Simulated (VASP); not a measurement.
Wanted: the native input for a VASP 6.6.1 run.

```
Task                   : relaxation of volume and atoms at fixed shape
Functional             : r2SCAN
Potentials or basis    : VASP PAW PBE potentials, release 64 (Os)
Cutoff                 : 660 eV
k mesh                 : 7 × 7 × 4
Occupations            : methfessel-paxton, width 0.05 eV
Spin                   : no spin polarisation
Dipole correction      : no
Further INCAR settings : ALGO = Normal; EDIFF = 1e-07; IBRION = 2; EDIFFG = -0.01; NSW = 80; ISIF = 8
```

Crystal: Os.

```
CELL_PARAMETERS angstrom
2.73410 0.00000 0.00000
-1.36705 2.36780 0.00000
0.00000 0.00000 4.31970
ATOMIC_POSITIONS crystal
Os 0.33333 0.66667 0.25000
Os 0.66667 0.33333 0.75000
```

One way to write it, as run:

POSCAR

```
Os
1.0
    2.7341000000      0.0000000000      0.0000000000
   -1.3670500000      2.3678000000      0.0000000000
    0.0000000000      0.0000000000      4.3197000000
Os
2
Direct
    0.3333333333      0.6666666667      0.2500000000
    0.6666666667      0.3333333333      0.7500000000
```

INCAR.step1

```
PREC     = Accurate       # precision mode
ENCUT    = 660            # plane-wave cutoff, eV
ISMEAR   = 1              # smearing method
SIGMA    = 0.05           # smearing width, eV
LREAL    = F              # projectors in reciprocal space
LASPH    = T              # aspherical terms in the spheres
NELM     = 120            # most SCF steps
GGA      = PE             # functional
ALGO     = Normal         # electronic algorithm
EDIFF    = 1E-5           # SCF threshold, eV
LWAVE    = T              # write WAVECAR
LCHARG   = F              # write CHGCAR
GGA_COMPAT= F            
IBRION   = 2              # ionic algorithm
ISIF     = 3              # what is computed and relaxed
EDIFFG   = -0.005         # ionic threshold
NELMIN   = 4            
NSW      = 100            # ionic steps
```

INCAR.step2

```
PREC     = Accurate       # precision mode
ENCUT    = 660            # plane-wave cutoff, eV
EDIFF    = 1E-7           # SCF threshold, eV
ISMEAR   = 1              # smearing method
SIGMA    = 0.05           # smearing width, eV
LREAL    = F              # projectors in reciprocal space
LASPH    = T              # aspherical terms in the spheres
NELM     = 120            # most SCF steps
ALGO     = Normal         # electronic algorithm
ISIF     = 8              # what is computed and relaxed
LWAVE    = F              # write WAVECAR
LCHARG   = F              # write CHGCAR
METAGGA  = R2SCAN         # meta-GGA
LMIXTAU  = T            
IBRION   = 2              # ionic algorithm
NSW      = 80             # ionic steps
EDIFFG   = -0.01          # ionic threshold
ISTART   = 1            
GGA_COMPAT= F            
NELMIN   = 4
```

KPOINTS

```
Automatic mesh
0
Gamma
  7 7 4
```

Potentials or basis: VASP PAW PBE potentials, release 64 (Os).

Launch:

```sh
$ cat potpaw_PBE.64/Os/POTCAR > POTCAR
$ cp INCAR.step1 INCAR
$ mpirun -np 1 vasp_std > vasp.out
$ cp INCAR.step2 INCAR
$ mpirun -np 1 vasp_std > vasp.out
```

It gave:

```yaml
Relaxed_volume: 14.07 Å³/atom
Relaxed_cell: a = 2.740 Å, b = 2.740 Å, c = 4.329 Å, α = 90.00°, β = 90.00°, γ = 120.00°
Space_group_after_relaxing_to_0.1_Å: P6_3/mmc (No. 194)
Energy_gained_by_relaxing: 0.7 meV/atom
Ionic_steps: 3
Pressure_after_relaxing: 0.0 GPa
Band_gap_on_the_k_mesh: zero (bands 8 and 9 overlap by 3.47 eV)
```

Caveat: the k points lie up to 0.38 Å⁻¹ apart in the final cell, too coarse for converged energies and pressures of a metal; the PAW data sets were made with another functional, which shifts forces and pressure a little; spin-orbit coupling is left out, which moves the levels of the heavy elements.

Run time: 2.3 min on 1 thread of Intel Xeon 8481C, on a shared host, peak memory 0.17 GiB.
